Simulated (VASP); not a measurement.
**CoW3: single point with PBE**

The system is CoW3.

```
W Co
1.0
     3.98399    0.00000    0.00000
     0.00000    3.98399    0.00000
     0.00000    0.00000    3.98399
W Co
3 1
Direct
  0.50000 0.50000 0.00000
  0.50000 0.00000 0.50000
  0.00000 0.50000 0.50000
  0.00000 0.00000 0.00000
```

```yaml
Program: VASP 6.6.1
Task: single point
Functional: PBE
Potentials_or_basis: VASP PAW PBE potentials, release 64 (W_sv, Co)
Cutoff: 520 eV
k_mesh: 7 × 7 × 7
Occupations: fermi-dirac, width 0.05 eV
Spin: collinear spin, ferromagnetic start
Starting_moments: "[0.0, 0.0, 0.0, 2.0] μB"
Dipole_correction: no
Further_INCAR_settings: ALGO = Normal; EDIFF = 1e-06; NBANDS = 38
```

```
Pressure                                              : -15.4 GPa
Net moment                                            : 0.00 μB per cell
Valence electrons inside the program's atomic spheres : W 11.95; Co 8.18
```

Levels at points of the mesh, in eV from the Fermi level:
Spin up:
| k point | band 23 | band 24 | band 25 | band 26 | band 27 | band 28 |
| --- | --- | --- | --- | --- | --- | --- |
| (0.00, 0.00, 0.00) | 0.31 | 0.31 | 2.61 | 2.61 | 2.61 | 2.75 |
Spin down:
| k point | band 21 | band 22 | band 23 | band 24 | band 25 | band 26 | band 27 | band 28 | band 29 | band 30 |
| --- | --- | --- | --- | --- | --- | --- | --- | --- | --- | --- |
| (0.00, 0.00, 0.00) | -0.99 | -0.99 | 0.32 | 0.32 | 2.61 | 2.61 | 2.61 | 2.75 | 2.75 | 2.75 |

Wall time 2.4 min on 1 thread of Intel(R) Xeon(R) Platinum 8259CL CPU @ 2.50GHz (Skylake/Cascade Lake) (shared host), peak memory 0.23 GiB.

Caveat: the cell stands under tension; the moments typed at the start vanished in this run; spin-orbit coupling is left out, which moves the levels of the heavy elements.
